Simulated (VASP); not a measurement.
Wanted: the native input for a VASP 6.6.1 run.

- Task: single point
- Functional: PBEsol
- Potentials or basis: VASP PAW PBE potentials, release 64 (In_d)
- Cutoff: 500 eV
- k mesh: 10 × 10 × 10
- Occupations: fermi-dirac, width 0.05 eV
- Spin: no spin polarisation
- Dipole correction: no
- Further INCAR settings: ALGO = Normal; EDIFF = 1e-06; NBANDS = 12

The structure of In lies in POSCAR:

```
In
1.0
   -1.8459678718      1.8459678718      1.9578262496
    1.8459678718     -1.8459678718      1.9578262496
    1.8459678718      1.8459678718     -1.9578262496
In
1
Direct
    0.0000000000      0.0000000000      0.0000000000
```

The input as run:

INCAR

```
SYSTEM = In
ALGO = Normal ; EDIFF = 1E-6
ENCUT = 500 ; GGA = PS
GGA_COMPAT = .False. ; ISIF = 2
ISMEAR = -1 ; LASPH = .True.
LCHARG = .True. ; LELF = .True.
LREAL = .False. ; LVHAR = .True.
LWAVE = .False. ; NBANDS = 12
NELM = 120 ; PREC = Accurate
SIGMA = 0.05
```

KPOINTS

```
k-points
0
Gamma
  10 10 10
  0 0 0
```

Potentials or basis: VASP PAW PBE potentials, release 64 (In_d).

Launch:

```bash
$ cat potpaw_PBE.64/In_d/POTCAR > POTCAR
$ mpirun -np 1 vasp_std > vasp.out
```

It gave:

* Pressure: -1.3 GPa
* Band gap on the k mesh: zero (an odd number of electrons rules out a gap without spin polarisation)

Caveat: the PAW data sets were made with another functional, which shifts forces and pressure a little; spin-orbit coupling is left out, which moves the levels of the heavy elements.

Run time: 20 s on 1 thread of AMD EPYC 7R13 Processor (Zen 3), on a shared host, peak memory 0.12 GiB.
